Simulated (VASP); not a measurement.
A run of VASP 6.6.1 is set up as follows.

File INCAR:

```
SYSTEM = Co
ALGO     = Normal         ! electronic algorithm
EDIFF    = 1E-6           ! SCF threshold, eV
ENCUT    = 520            ! plane-wave cutoff, eV
GGA      = PE             ! functional
ISIF     = 2              ! what is computed and relaxed
ISMEAR   = -1             ! smearing method
LASPH    = .True.         ! aspherical terms in the spheres
LCHARG   = .False.        ! write CHGCAR
LREAL    = .False.        ! projectors in reciprocal space
LWAVE    = .False.        ! write WAVECAR
NBANDS   = 10             ! bands
NELM     = 80             ! most SCF steps
PREC     = Accurate       ! precision mode
SIGMA    = 0.1            ! smearing width, eV
```

File KPOINTS:

```
k-points
0
Gamma
  15 15 15
  0 0 0
```

File POSCAR:

```
Co
1.0
    2.3149388632      0.0000000000      0.0000000000
    0.0000000000      2.3149388632      0.0000000000
    0.0000000000      0.0000000000      2.3149388632
Co
1
Direct
    0.0000000000      0.0000000000      0.0000000000
```

Potentials or basis: VASP PAW PBE potentials, release 64 (Co).

Command:

```bash
$ cat potpaw_PBE.64/Co/POTCAR > POTCAR
$ mpirun -np 1 vasp_std > vasp.out
```

(1) What does it give for the pressure?

## Answers

(1) -7.0 GPa.

Caveat: the run has no spin polarisation.

Cost: the PBE single point behind this took 19 s (wall time) on one MPI rank of Intel Xeon 8259CL. The host was shared with other jobs.
